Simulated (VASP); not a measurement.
# MgScC4N4 (P-43m) in VASP: single point with PBE

Aim: the single point of MgScC4N4 with PBE.

Everything below comes from runs of VASP 6.6.1. Logs are shortened: lines on timing, memory, paths and dates and some standing lists are left out, and cuts for length are marked.

## (1) The cell of the first run

Symmetry: P-43m, No. 215, cubic system. Conventional cell: a = 6.314 Å, b = 6.314 Å, c = 6.314 Å, α = 90.00°, β = 90.00°, γ = 90.00°. Mg (site symmetry -43m) has 4 N at 2.04 Å within 2.7 Å. Sc (site symmetry -43m) has 4 C at 2.26 Å within 3.0 Å. Within 1.6 Å of C (site symmetry 3m) lie 1 N at 1.17 Å. Within 1.6 Å of N (site symmetry 3m) lie 1 C at 1.17 Å.

## (2) Single point, PBE, collinear spin, ferromagnetic start

Input file INCAR:

```
  PREC = Accurate
  ENCUT = 520
  EDIFF = 1E-6
  ISMEAR = 0
  SIGMA = 0.1
  LREAL = F
  LASPH = T
  NELM = 150
  ALGO = Normal
  ISIF = 2
  LWAVE = F
  LCHARG = F
  ISPIN = 2
  MAGMOM = 0 0 1 1 1 1 1 1 1 1
  LORBIT = 11
  LMAXMIX = 4
  GGA = PE
  NBANDS = 40
```

Input file KPOINTS:

```
Automatic mesh
0
Gamma
  4 4 4
```

Input file POSCAR:

```
MgScC4N4
1.0
    6.3139749551      0.0000000000      0.0000000000
    0.0000000000      6.3139749551      0.0000000000
    0.0000000000      0.0000000000      6.3139749551
Mg Sc C N
1 1 4 4
Direct
    0.5000000000      0.5000000000      0.5000000000
    0.0000000000      0.0000000000      0.0000000000
    0.2066142981      0.2066142981      0.2066142981
    0.2066142981      0.7933857019      0.7933857019
    0.7933857019      0.2066142981      0.7933857019
    0.7933857019      0.7933857019      0.2066142981
    0.3136743015      0.3136743015      0.3136743015
    0.3136743015      0.6863256985      0.6863256985
    0.6863256985      0.3136743015      0.6863256985
    0.6863256985      0.6863256985      0.3136743015
```

Potentials or basis: VASP PAW PBE potentials, release 64 (Mg, Sc_sv, C, N).

Command:

```
> cat potpaw_PBE.64/Mg/POTCAR potpaw_PBE.64/Sc_sv/POTCAR potpaw_PBE.64/C/POTCAR potpaw_PBE.64/N/POTCAR > POTCAR
> mpirun -np 1 vasp_std > vasp.out
```

OUTCAR:

```text
PREC = Accurate
   ENCUT = 520
   EDIFF = 1E-6
   ISMEAR = 0
   LREAL = F
   LASPH = T
   NELM = 150
   ISIF = 2
   ISPIN = 2
   LORBIT = 11
   GGA = PE

 ion  position               nearest neighbor table
   1  0.500  0.500  0.500-   7 2.04   8 2.04   9 2.04  10 2.04
   2  0.000  0.000  0.000-   3 2.26   4 2.26   5 2.26   6 2.26
   3  0.207  0.207  0.207-   7 1.17   2 2.26
   4  0.207  0.793  0.793-   8 1.17   2 2.26
   5  0.793  0.207  0.793-   9 1.17   2 2.26
   6  0.793  0.793  0.207-  10 1.17   2 2.26
   7  0.314  0.314  0.314-   3 1.17   1 2.04
   8  0.314  0.686  0.686-   4 1.17   1 2.04
   9  0.686  0.314  0.686-   5 1.17   1 2.04
  10  0.686  0.686  0.314-   6 1.17   1 2.04

  LATTYP: Found a simple cubic cell.
 ALAT       =     6.3139749551

  Lattice vectors:

 A1 = (   6.3139749551,   0.0000000000,   0.0000000000)
 A2 = (   0.0000000000,   6.3139749551,   0.0000000000)
 A3 = (   0.0000000000,   0.0000000000,   6.3139749551)

Analysis of symmetry for initial positions (statically):
=====================================================================
 Subroutine PRICEL returns:
 Original cell was already a primitive cell.

 Routine SETGRP: Setting up the symmetry group for a
 simple cubic supercell.

 Subroutine GETGRP returns: Found 24 space group operations
 (whereof 24 operations were pure point group operations)
 out of a pool of 48 trial point group operations.

The static configuration has the point symmetry T_d .

Analysis of symmetry for dynamics (positions and initial velocities):
=====================================================================
 Subroutine PRICEL returns:
 Original cell was already a primitive cell.

 Routine SETGRP: Setting up the symmetry group for a
 simple cubic supercell.

 Subroutine GETGRP returns: Found 24 space group operations
 (whereof 24 operations were pure point group operations)
 out of a pool of 48 trial point group operations.

The dynamic configuration has the point symmetry T_d .

Analysis of structural, dynamic, and magnetic symmetry:
=====================================================================
 Subroutine PRICEL returns:
 Original cell was already a primitive cell.

 Routine SETGRP: Setting up the symmetry group for a
 simple cubic supercell.

 Subroutine GETGRP returns: Found 24 space group operations
 (whereof 24 operations were pure point group operations)
 out of a pool of 48 trial point group operations.

The overall configuration has the point symmetry T_d .

 Subroutine INISYM returns: Found 24 space group operations
 (whereof 24 operations are pure point group operations),
 and found     1 'primitive' translations

----------------------------------------------------------------------------------------

                                     Primitive cell

  volume of cell :     251.7147

  direct lattice vectors                    reciprocal lattice vectors
     6.313974955  0.000000000  0.000000000     0.158378835  0.000000000  0.000000000
     0.000000000  6.313974955  0.000000000     0.000000000  0.158378835  0.000000000
     0.000000000  0.000000000  6.313974955     0.000000000  0.000000000  0.158378835

  length of vectors
     6.313974955  6.313974955  6.313974955     0.158378835  0.158378835  0.158378835

  position of ions in fractional coordinates (direct lattice)
     0.500000000  0.500000000  0.500000000
     0.000000000  0.000000000  0.000000000
     0.206614298  0.206614298  0.206614298
     0.206614298  0.793385702  0.793385702
     0.793385702  0.206614298  0.793385702
     0.793385702  0.793385702  0.206614298
     0.313674302  0.313674302  0.313674302
     0.313674302  0.686325698  0.686325698
     0.686325698  0.313674302  0.686325698
     0.686325698  0.686325698  0.313674302

  ion indices of the primitive-cell ions
   primitive index   ion index
                 1           1
                 2           2
                 3           3
                 4           4
                 5           5
                 6           6
                 7           7
                 8           8
                 9           9
                10          10

----------------------------------------------------------------------------------------

 KPOINTS: Automatic mesh

Automatic generation of k-mesh.
 Grid dimensions read from file:
 generate k-points for:    4    4    4

 Generating k-lattice:

  Cartesian coordinates                     Fractional coordinates (reciprocal lattice)
     0.039594709  0.000000000  0.000000000     0.250000000  0.000000000  0.000000000
     0.000000000  0.039594709  0.000000000     0.000000000  0.250000000  0.000000000
     0.000000000  0.000000000  0.039594709     0.000000000  0.000000000  0.250000000

  Length of vectors
     0.039594709  0.039594709  0.039594709

  Shift w.r.t. Gamma in fractional coordinates (k-lattice)
     0.000000000  0.000000000  0.000000000

 Subroutine IBZKPT returns following result:
 ===========================================

 Found     10 irreducible k-points:

 Following reciprocal coordinates:
            Coordinates               Weight
  0.000000  0.000000  0.000000      1.000000
  0.250000  0.000000  0.000000      6.000000
  0.500000  0.000000  0.000000      3.000000
  0.250000  0.250000  0.000000     12.000000
  0.500000  0.250000  0.000000     12.000000
  0.500000  0.500000  0.000000      3.000000
  0.250000  0.250000  0.250000      8.000000
  0.500000  0.250000  0.250000     12.000000
  0.500000  0.500000  0.250000      6.000000
  0.500000  0.500000  0.500000      1.000000
   k-points           NKPTS =     10   k-points in BZ     NKDIM =     10   number of bands    NBANDS=     40
   number of dos      NEDOS =    301   number of ions     NIONS =     10
   total plane-waves  NPLWV = 110592
   dimension x,y,z NGX =    48 NGY =   48 NGZ =   48
   dimension x,y,z NGXF=    96 NGYF=   96 NGZF=   96
   ions per type =               1   1   4   4
   NGX,Y,Z   is equivalent  to a cutoff of  12.64, 12.64, 12.64 a.u.
   NGXF,Y,Z  is equivalent  to a cutoff of  25.28, 25.28, 25.28 a.u.
 SYSTEM =  unknown system
   PREC   = accura    normal or accurate (medium, high low for compatibility)
   ISTART =      0    job   : 0-new  1-cont  2-samecut
   ICHARG =      2    charge: 1-file 2-atom 10-const
   ISPIN  =      2    spin polarized calculation?
   LNONCOLLINEAR =      F non collinear calculations
   LSORBIT =      F    spin-orbit coupling
   LASPH  =      T    aspherical Exc in radial PAW
   ENCUT  =  520.0 eV  38.22 Ry    6.18 a.u.  11.74 11.74 11.74*2*pi/ulx,y,z
   NELM   =    150;   NELMIN=  2; NELMDL= -5     # of ELM steps
   EDIFF  = 0.1E-05   stopping-criterion for ELM
   LREAL  =      F    real-space projection
   EDIFFG = 0.1E-04   stopping-criterion for IOM
   NSW    =      0    number of steps for IOM
   IBRION =     -1    ionic relax: 0-MD 1-quasi-New 2-CG
   NFREE  =      0    steps in history (QN), initial steepest desc. (CG)
   ISIF   =      2    stress and relaxation
   ISYM   =      2    0-nonsym 1-usesym 2-fastsym
   POTIM  = 0.5000    time-step for ionic-motion
   TEBEG  =    0.0;   TEEND  =   0.0 temperature during run
   PSTRESS=    0.0 pullay stress
   NELECT =      49.0000    total number of electrons
   NUPDOWN=      -1.0000    fix difference up-down
   EMIN   =  10.00;   EMAX   =-10.00  energy-range for DOS
   EFERMI =   0.00;   METHOD = LEGACY
   ISMEAR =     0;   SIGMA  =   0.10  broadening in eV -4-tet -1-fermi 0-gaus
   EFERMI_NEDOS =   21; number of points for ismear=-14 and -15
   IALGO  =     38    algorithm
   IMIX   =      4    mixing-type and parameters
     AMIX     =   0.40;   BMIX     =  1.00
     AMIX_MAG =   1.60;   BMIX_MAG =  1.00
  volume/ion in A,a.u.               =      25.17       169.87
  Fermi-wavevector in a.u.,A,eV,Ry     =   0.948791  1.792955 12.248030  0.900205
  Thomas-Fermi vector in A             =   2.077013
   LORBIT       =     11    0 simple, 1 ext, 2 COOP (PROOUT), +10 PAW based schemes
   GGA     = PE    functional components
   LHFCALC =     F    Hartree Fock is set to
   AEXX    =    0.0000 exact exchange contribution
   IVDW    =     0    specifies the selected vdW correction
   LEPSILON=     F    determine dielectric tensor
   LRPA    =     F    only Hartree local field effects (RPA)
 spin polarized calculation
 Gauss-broadening in eV      SIGMA  =   0.10
  energy-cutoff  :      520.00
  volume of cell :      251.71
 maximum number of plane-waves:      6816
 NGX is ok and might be reduce to    48

 number of electron      48.9999991 magnetization       1.0001672

 Free energy of the ion-electron system (eV)
  ---------------------------------------------------
  ext. energy  EPLUGINS =         0.00000000
  ---------------------------------------------------
  free energy    TOTEN  =       -78.40151525 eV

  energy without entropy =      -78.35348445  energy(sigma->0) =      -78.37749985

 E-fermi :   0.2528     XC(G=0):  -6.2931

 val. band max:        0.2507830238   @ k =   0.5000   0.2500   0.2500
 cond. band min:       0.2612803592   @ k =   0.2500   0.2500   0.0000
 fundamental gap:      0.0104973354
 Fermi energy:         0.2527521814

 spin component 1

 k-point     1 :       0.0000    0.0000    0.0000
  band No.  band energies     occupation
      1     -50.2525      1.00000
      2     -28.9308      1.00000
      3     -28.9308      1.00000
      4     -28.9308      1.00000
      5     -19.0946      1.00000
      6     -19.0152      1.00000
[... 28 lines left out ...]
     35       3.7992      0.00000
     36       3.7992      0.00000
[... 319 lines left out ...]
      5     -19.0698      1.00000
      6     -19.0230      1.00000
[... 28 lines left out ...]
     35       3.7656      0.00000
     36       3.9468      0.00000
 Fermi energy:         0.2527521814

 spin component 2

 k-point     1 :       0.0000    0.0000    0.0000
  band No.  band energies     occupation
      1     -49.7929      1.00000
      2     -28.4591      1.00000
      3     -28.4591      1.00000
      4     -28.4591      1.00000
      5     -19.0617      1.00000
      6     -18.9829      1.00000
[... 28 lines left out ...]
     35       3.9557      0.00000
     36       3.9557      0.00000
[... 319 lines left out ...]
      5     -19.0368      1.00000
      6     -18.9908      1.00000
[... 28 lines left out ...]
     35       3.8968      0.00000
     36       4.3217      0.00000
 [bands above 36 left out]

------------------------ aborting loop because EDIFF is reached ----------------------------------------

  FORCE on cell =-STRESS in cart. coord.  units (eV):
  Direction    XX          YY          ZZ          XY          YZ          ZX
  --------------------------------------------------------------------------------------
  -------------------------------------------------------------------------------------
  Total        1.1814787      1.1814787      1.1814787      0.0000000      0.0000000     -0.0000000
  in kB        7.5201743      7.5201743      7.5201743      0.0000000      0.0000000     -0.0000000
  external PRESSURE =       7.5201743 kB  Pullay stress =       0.0000000 kB

 VOLUME and BASIS-vectors are now :
 -----------------------------------------------------------------------------
  energy-cutoff  :      520.00
  volume of cell :      251.71
      direct lattice vectors                 reciprocal lattice vectors
     6.313974955  0.000000000  0.000000000     0.158378835  0.000000000  0.000000000
     0.000000000  6.313974955  0.000000000     0.000000000  0.158378835  0.000000000
     0.000000000  0.000000000  6.313974955     0.000000000  0.000000000  0.158378835

 POSITION                                       TOTAL-FORCE (eV/Angst)
 -----------------------------------------------------------------------------------
      3.15699      3.15699      3.15699        -0.000000     -0.000000      0.000000
      0.00000      0.00000      0.00000        -0.000000     -0.000000      0.000000
      1.30456      1.30456      1.30456        -0.137784     -0.137784     -0.137784
      1.30456      5.00942      5.00942        -0.137784      0.137784      0.137784
      5.00942      1.30456      5.00942         0.137784     -0.137784      0.137784
      5.00942      5.00942      1.30456         0.137784      0.137784     -0.137784
      1.98053      1.98053      1.98053         0.199274      0.199274      0.199274
      1.98053      4.33344      4.33344         0.199274     -0.199274     -0.199274
      4.33344      1.98053      4.33344        -0.199274      0.199274     -0.199274
      4.33344      4.33344      1.98053        -0.199274     -0.199274      0.199274
 -----------------------------------------------------------------------------------
    total drift:                               -0.000000     -0.000000      0.000000

  FREE ENERGIE OF THE ION-ELECTRON SYSTEM (eV)
  ---------------------------------------------------
  free  energy   TOTEN  =       -78.4015152511 eV

  energy  without entropy=      -78.3534844456  energy(sigma->0) =      -78.37749985

 total charge

# of ion       s       p       d       tot
------------------------------------------
    1        0.147   0.167   0.060   0.375
    2        2.202   6.145   1.094   9.441
    3        0.970   1.618   0.000   2.589
    4        0.970   1.618   0.000   2.589
    5        0.970   1.618   0.000   2.589
    6        0.970   1.618   0.000   2.589
    7        1.309   2.597   0.000   3.907
    8        1.309   2.597   0.000   3.907
    9        1.309   2.597   0.000   3.907
   10        1.309   2.597   0.000   3.907
--------------------------------------------------
tot         11.467  23.177   1.154  35.798

 magnetization (x)

# of ion       s       p       d       tot
------------------------------------------
    1       -0.000   0.001   0.001   0.001
    2        0.006   0.005   0.521   0.531
    3       -0.002   0.004   0.000   0.002
    4       -0.002   0.004   0.000   0.002
    5       -0.002   0.004   0.000   0.002
    6       -0.002   0.004   0.000   0.002
    7        0.001   0.029   0.000   0.029
    8        0.001   0.029   0.000   0.029
    9        0.001   0.029   0.000   0.029
   10        0.001   0.029   0.000   0.029
--------------------------------------------------
tot         -0.002   0.137   0.522   0.657
```

Run time: 4.1 min. Hardware: 1 thread of Intel Xeon Platinum 8259CL at 2.50GHz (Skylake/Cascade Lake), shared host; peak memory 0.49 GiB.

Results:

```
Free energy                                           : -78.4015 eV
Pressure                                              : 0.8 GPa
Largest force                                         : 0.345 eV/Å
Band gap on the k mesh                                : zero (filled and empty bands overlap)
Net moment                                            : 1.00 μB per cell
Site moments                                          : Mg +0.00; Sc +0.53; C +0.00; N +0.03 μB
Valence electrons inside the program's atomic spheres : Mg 0.38; Sc 9.44; C 2.59; N 3.91
```

Forces on the atoms (eV/Å):
```
Mg   0.000  0.000  0.000
Sc   0.000  0.000  0.000
C   -0.138 -0.138 -0.138
C   -0.138  0.138  0.138
C    0.138 -0.138  0.138
C    0.138  0.138 -0.138
N    0.199  0.199  0.199
N    0.199 -0.199 -0.199
N   -0.199  0.199 -0.199
N   -0.199 -0.199  0.199
```
